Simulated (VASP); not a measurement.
# Mo60S119 (a cell with a defect): single point with PBE

System: Mo60S119 (a cell with a defect).

```
CELL_PARAMETERS angstrom
15.61164 0.00000 0.00000
0.00000 16.22410 0.00000
0.00000 0.00000 12.08270
ATOMIC_POSITIONS crystal
Mo 0.00119 0.22210 0.25079
Mo 0.10074 0.05642 0.25082
Mo 0.00014 0.11109 0.74968
Mo 0.10021 0.27772 0.74929
Mo 0.00062 0.55497 0.25027
Mo 0.10194 0.38764 0.24839
Mo 0.00011 0.44435 0.74948
Mo 0.10009 0.61098 0.74963
Mo 0.00049 0.88903 0.25109
Mo 0.10044 0.72177 0.25088
Mo 0.00009 0.77770 0.75012
Mo 0.10013 0.94440 0.74982
Mo 0.20332 0.22390 0.24560
Mo 0.30008 0.05752 0.24860
Mo 0.20016 0.11114 0.74938
Mo 0.30007 0.27770 0.74949
Mo 0.20069 0.55432 0.25050
Mo 0.30008 0.38501 0.24539
Mo 0.20012 0.44423 0.74922
Mo 0.30007 0.61095 0.74946
Mo 0.20022 0.88931 0.25061
Mo 0.30008 0.72195 0.25081
Mo 0.20008 0.77768 0.74987
Mo 0.30007 0.94440 0.74964
Mo 0.39683 0.22391 0.24560
Mo 0.49941 0.05642 0.25081
Mo 0.39998 0.11114 0.74938
Mo 0.49993 0.27773 0.74928
Mo 0.39946 0.55433 0.25049
Mo 0.49822 0.38764 0.24837
Mo 0.40002 0.44424 0.74922
Mo 0.50006 0.61098 0.74962
Mo 0.39993 0.88931 0.25061
Mo 0.49972 0.72177 0.25087
Mo 0.40006 0.77768 0.74986
Mo 0.50002 0.94440 0.74981
Mo 0.59897 0.22210 0.25078
Mo 0.69984 0.05559 0.25135
Mo 0.60000 0.11110 0.74967
Mo 0.70004 0.27775 0.74958
Mo 0.59953 0.55497 0.25026
Mo 0.69963 0.38839 0.25032
Mo 0.60003 0.44435 0.74947
Mo 0.70007 0.61102 0.74999
Mo 0.59967 0.88904 0.25108
Mo 0.69989 0.72194 0.25070
Mo 0.60005 0.77770 0.75010
Mo 0.70005 0.94441 0.75021
Mo 0.80008 0.22211 0.25118
Mo 0.90032 0.05559 0.25135
Mo 0.80007 0.11109 0.74998
Mo 0.90010 0.27775 0.74959
Mo 0.80008 0.55512 0.25024
Mo 0.90052 0.38839 0.25033
Mo 0.80007 0.44438 0.74977
Mo 0.90008 0.61102 0.75000
Mo 0.80008 0.88877 0.25108
Mo 0.90026 0.72193 0.25071
Mo 0.80007 0.77772 0.75030
Mo 0.90009 0.94441 0.75022
S 0.00015 0.22216 0.61934
S 0.10013 0.05550 0.61944
S 0.00078 0.11136 0.38129
S 0.10539 0.27769 0.37861
S 0.00021 0.22229 0.87969
S 0.10022 0.05563 0.87979
S 0.00023 0.11107 0.12106
S 0.10093 0.27627 0.11816
S 0.99998 0.55557 0.61952
S 0.10010 0.38879 0.61909
S 0.00172 0.44328 0.37943
S 0.10067 0.60995 0.38071
S 0.00019 0.55536 0.87992
S 0.10011 0.38881 0.87957
S 0.00049 0.44393 0.11988
S 0.10073 0.61066 0.12052
S 0.00000 0.88881 0.61993
S 0.10001 0.72221 0.61973
S 0.00039 0.77748 0.38090
S 0.10078 0.94519 0.38103
S 0.00023 0.88888 0.88028
S 0.10017 0.72200 0.88010
S 0.00043 0.77773 0.12089
S 0.10015 0.94494 0.12077
S 0.20043 0.22232 0.61891
S 0.30007 0.05551 0.61923
S 0.20284 0.11553 0.37872
S 0.39741 0.43969 0.37845
S 0.20011 0.22221 0.87954
S 0.30007 0.05554 0.87972
S 0.19940 0.11242 0.11829
S 0.30007 0.27752 0.11405
S 0.20004 0.55541 0.61923
S 0.30007 0.38839 0.61882
S 0.20275 0.43969 0.37846
S 0.30008 0.61033 0.38084
S 0.20013 0.55530 0.87959
S 0.30007 0.38879 0.87945
S 0.20171 0.44408 0.11805
S 0.30007 0.61076 0.12072
S 0.20004 0.88879 0.61961
S 0.30007 0.72223 0.61958
S 0.20027 0.77793 0.38081
S 0.30008 0.94629 0.37973
S 0.20014 0.88885 0.88000
S 0.30008 0.72197 0.87996
S 0.20018 0.77776 0.12071
S 0.30008 0.94481 0.12012
S 0.39971 0.22232 0.61890
S 0.50001 0.05550 0.61943
S 0.39731 0.11554 0.37872
S 0.49477 0.27770 0.37861
S 0.40004 0.22221 0.87953
S 0.49992 0.05563 0.87978
S 0.40075 0.11243 0.11829
S 0.49923 0.27627 0.11816
S 0.40010 0.55541 0.61922
S 0.50004 0.38879 0.61908
S 0.49949 0.60996 0.38070
S 0.40002 0.55530 0.87958
S 0.50003 0.38881 0.87956
S 0.39844 0.44408 0.11804
S 0.49942 0.61067 0.12051
S 0.40010 0.88879 0.61961
S 0.50014 0.72222 0.61972
S 0.39989 0.77794 0.38080
S 0.49937 0.94520 0.38102
S 0.40001 0.88885 0.87999
S 0.49997 0.72201 0.88009
S 0.39997 0.77776 0.12070
S 0.50000 0.94494 0.12076
S 0.60000 0.22216 0.61933
S 0.70013 0.05541 0.61983
S 0.59938 0.11136 0.38128
S 0.69919 0.27774 0.38094
S 0.59993 0.22230 0.87967
S 0.69995 0.05568 0.88019
S 0.59993 0.11107 0.12105
S 0.69981 0.27708 0.12074
S 0.60017 0.55557 0.61951
S 0.70012 0.38887 0.61942
S 0.59843 0.44329 0.37942
S 0.69978 0.61042 0.38038
S 0.59995 0.55536 0.87991
S 0.69997 0.38881 0.87983
S 0.59966 0.44394 0.11987
S 0.69983 0.61083 0.12037
S 0.60015 0.88881 0.61992
S 0.70013 0.72223 0.61998
S 0.59977 0.77748 0.38089
S 0.69987 0.94428 0.38126
S 0.59992 0.88888 0.88027
S 0.69999 0.72209 0.88036
S 0.59973 0.77773 0.12088
S 0.69994 0.94446 0.12110
S 0.80007 0.22210 0.61959
S 0.90002 0.05541 0.61984
S 0.80008 0.11112 0.38145
S 0.90096 0.27774 0.38095
S 0.80007 0.22233 0.87995
S 0.90019 0.05568 0.88019
S 0.80008 0.11092 0.12119
S 0.90035 0.27707 0.12074
S 0.80007 0.55557 0.61975
S 0.90003 0.38887 0.61943
S 0.80008 0.44394 0.38021
S 0.90037 0.61042 0.38039
S 0.80007 0.55540 0.88016
S 0.90016 0.38881 0.87984
S 0.80008 0.44387 0.12031
S 0.90033 0.61083 0.12038
S 0.80007 0.88882 0.62012
S 0.90002 0.72223 0.61999
S 0.80008 0.77735 0.38088
S 0.90028 0.94428 0.38126
S 0.80007 0.88891 0.88049
S 0.90015 0.72209 0.88037
S 0.80008 0.77766 0.12076
S 0.90022 0.94446 0.12110
```

| Item | Value |
| --- | --- |
| Program | VASP 6.6.1 |
| Task | single point |
| Functional | PBE |
| Potentials or basis | VASP PAW PBE potentials, release 64 (Mo_sv, S) |
| Cutoff | 400 eV |
| k mesh | 1 × 1 × 1 |
| Occupations | fermi-dirac, width 0.01 eV |
| Spin | no spin polarisation |
| Dipole correction | no |
| Further INCAR settings | LREAL = Auto; ALGO = Normal; EDIFF = 1e-06; NBANDS = 872 |

The pressure is 5.7 GPa. The largest force is 0.014 eV/Å.

Stress tensor (GPa, compression positive):
```
6.08 0.00 0.00
0.00 6.11 0.00
0.00 0.00 4.86
```

Levels at points of the mesh, in eV from the Fermi level:
```tsv
k point	band 773	band 774	band 775	band 776	band 777	band 778	band 779	band 780	band 781	band 782
(0.00, 0.00, 0.00)	-1.09	-0.98	-0.98	-0.94	-0.29	0.30	0.31	0.58	0.59	0.67
```

Wall time 8 min on 1 × NVIDIA H100 80GB with 1 thread of AMD EPYC 7R13 Processor (Zen 3), on a shared host, peak memory 2.3 GiB.

Caveat: the k points lie up to 0.52 Å⁻¹ apart.
